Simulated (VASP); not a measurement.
A run of VASP 6.6.1 is set up as follows.

The input INCAR:

```
  ALGO = Normal
  EDIFF = 1E-6
  ENCUT = 500
  GGA = PS
  GGA_COMPAT = F
  ISIF = 2
  ISMEAR = 0
  LASPH = T
  LCHARG = F
  LREAL = F
  LWAVE = F
  NBANDS = 12
  NELM = 120
  PREC = Accurate
  SIGMA = 0.1
```

Contents of KPOINTS:

```
k-points
0
Gamma
  10 10 10
```

The input POSCAR:

```
Cr
1.0
   -1.4076736639      1.4076736639      1.4076736639
    1.4076736639     -1.4076736639      1.4076736639
    1.4076736639      1.4076736639     -1.4076736639
Cr
1
Direct
    0.0000000000      0.0000000000      0.0000000000
```

Potentials or basis: VASP PAW PBE potentials, release 64 (Cr_pv).

Launch:

```bash
$ cat potpaw_PBE.64/Cr_pv/POTCAR > POTCAR
$ mpirun -np 1 vasp_std > vasp.out
```

Problem. Estimate the band gap on the k mesh.

Solution. Zero (band 6 reaches 13.90 eV, above the bottom of band 7 at 10.35 eV).

Problem. What does it give for the pressure?

Solution. -0.5 GPa.

Caveat: the PAW data sets were made with another functional, which shifts forces and pressure a little; the run has no spin polarisation. Spin polarisation is off, so any magnetic state and its effect on volume and gap are missing.

Timing: the PBEsol single point behind this took 5.7 s of wall time on one MPI rank of Intel Xeon 6975P-C. The host was shared with other jobs, which can slow a run.
